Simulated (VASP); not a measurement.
Set up this calculation in VASP 6.6.1, as the native input.

| Quantity | Value |
| --- | --- |
| Task | single point |
| Functional | PBE |
| Dispersion | D3(BJ) |
| Potentials or basis | VASP PAW PBE potentials, release 64 (Te, Mo_sv) |
| Cutoff | 520 eV |
| k mesh | 9 × 9 × 1 |
| Occupations | gaussian, width 0.05 eV |
| Spin | no spin polarisation |
| Dipole correction | yes |
| Further INCAR settings | ALGO = Normal; EDIFF = 1e-06; NBANDS = 35 |

The structure of Te2Mo lies in POSCAR:

```
Te2Mo
1.0
    3.5038818256      0.0000000000      0.0000000000
   -1.7519409128      3.0344506729      0.0000000000
    0.0000000000      0.0000000000     24.7677191314
Te Mo
4 2
Direct
    0.3333333333      0.6666666667      0.1816881069
    0.3333333333      0.6666666667      0.3284056769
    0.3333333333      0.6666666667      0.4547798490
    0.3333333333      0.6666666667      0.6014974190
    0.6666666667      0.3333333333      0.2550468919
    0.0000000000      1.0000000000      0.5281386340
```

The input as run:

INCAR

```
SYSTEM = Te2Mo
PREC = Accurate ; ENCUT = 520
EDIFF = 1E-6 ; ISMEAR = 0
SIGMA = 0.05 ; LREAL = .FALSE.
LASPH = .TRUE. ; NELM = 80
ALGO = Normal ; ISIF = 2
LWAVE = .FALSE. ; LCHARG = .FALSE.
LDIPOL = .TRUE. ; IDIPOL = 3
DIPOL = 0.5 0.5 0.392 ; GGA = PE
IVDW = 12 ; NBANDS = 35
```

KPOINTS

```
Automatic mesh
0
G
  9 9 1
  0 0 0
```

Potentials or basis: VASP PAW PBE potentials, release 64 (Te, Mo_sv).

Command:

```bash
$ cat potpaw_PBE.64/Te/POTCAR potpaw_PBE.64/Mo_sv/POTCAR > POTCAR
$ mpirun -np 1 vasp_std > vasp.out
```

Results of the run:

- Largest force: 1.174 eV/Å
- Band gap on the k mesh: 0.53 eV (least direct gap 1.11 eV)
- Dispersion energy per atom: -0.478 eV

Caveat: spin-orbit coupling is left out, which moves the levels of the heavy elements.

It took 3.4 min on 1 thread of Intel(R) Xeon(R) Platinum 8259CL CPU @ 2.50GHz (Skylake/Cascade Lake), on a shared host, peak memory 0.42 GiB.
